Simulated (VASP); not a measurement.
Here is a VASP 6.6.1 calculation.

The input INCAR:

```
PREC = Accurate ; ENCUT = 520
EDIFF = 1E-7 ; ISMEAR = 0
SIGMA = 0.15 ; LREAL = False
LASPH = True ; NELM = 60
ALGO = Normal ; ISIF = 2
LWAVE = False ; LCHARG = True
GGA = PS ; LELF = True
LVHAR = True ; NBANDS = 16
```

File KPOINTS:

```
regular mesh
0
Gamma
  14 14 14
```

File POSCAR:

```
HgTe
1.0
    0.1675657099      3.3094227696      3.3094227696
    3.3094227696      0.1675657099      3.3094227696
    3.3094227696      3.3094227696      0.1675657099
Hg Te
1 1
Direct
    0.0000000000      0.0000000000      0.0000000000
    0.7500000000      0.7500000000      0.7500000000
```

Potentials or basis: VASP PAW PBE potentials, release 64 (Hg, Te).

Run with:

```bash
$ cat potpaw_PBE.64/Hg/POTCAR potpaw_PBE.64/Te/POTCAR > POTCAR
$ mpirun -np 1 vasp_std > vasp.out
```

Task: What does it give for the band gap on the k mesh?

Result: Zero (filled and empty bands touch).

Task: Estimate the pressure.

Result: 2.0 GPa.

Task: Predict the largest force.

Result: 0.403 eV/Å.

Stress tensor (GPa, compression positive):
```
 1.95 -1.95 -1.95
-1.95  1.95 -1.95
-1.95 -1.95  1.95
```

Caveat: semilocal functionals underestimate gaps, and a narrow one can read as zero; the PAW data sets were made with another functional, which shifts forces and pressure a little; spin-orbit coupling is left out, which moves the levels of the heavy elements.

Cost: the PBEsol single point behind this (2 atoms in its input) took 3.1 min of wall time on one MPI rank of AMD EPYC 9R45 (Zen 5). The host was shared with other jobs.
